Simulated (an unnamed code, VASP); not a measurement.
# Mo6CO: VASP beside the unnamed code

```
Mo C O
1.0
     4.46958    0.00000    0.00000
    -2.23479    3.87077    0.00000
     0.00000    0.00000   22.25957
Mo C O
6 1 1
Direct
  0.66667 0.33333 0.17970
  0.33333 0.66667 0.22068
  0.00000 0.00000 0.26167
  0.66667 0.33333 0.29905
  0.33333 0.66667 0.33552
  0.00000 0.00000 0.37106
  0.16667 0.33333 0.51347
  0.31140 0.62280 0.52696
```

Alike in both runs: task single point; functional PBE; k mesh 6 × 6 × 1; occupations gaussian, width 0.1 eV; no spin polarisation.

```csv
,VASP,unnamed code
version,VASP 6.6.1,unnamed code
potentials or method,"VASP PAW PBE potentials, release 64 (Mo_sv, C, O)","scalar-relativistic, plane waves, PAW"
plane-wave cutoff (eV),520,420
valence electrons in the cell,94,94
```

VASP gave:

```
gap on the k mesh at the Fermi level (eV)  : none
rms of the force components (eV/Å)         : 0.614
work function, face that differs most (eV) : 3.89
```

Problem. Which values does the unnamed code return?

Solution. gap on the k mesh at the Fermi level (eV): none; rms of the force components (eV/Å): 0.785; work function, face that differs most (eV): 3.88.

Atom by atom the forces differ by 0.225 eV/Å (rms over components). A gap of «none» marks a metal or a gap that the smearing closes.

Noted on VASP's run: the standard files for N, O and F lose accuracy on very short bonds.

Cost of the runs:

- unnamed code: 30 s of wall time on 2 threads of an Arm Neoverse N1, started by `dft run input.yaml --threads 2 --pin off --max-ram 6144MiB --backend cpu --events-out ev --progress --plain --runs-dir out`.

Each run was timed once on a shared host, so it is rough. A time includes anything else that the run computed. The unnamed code was a development build.
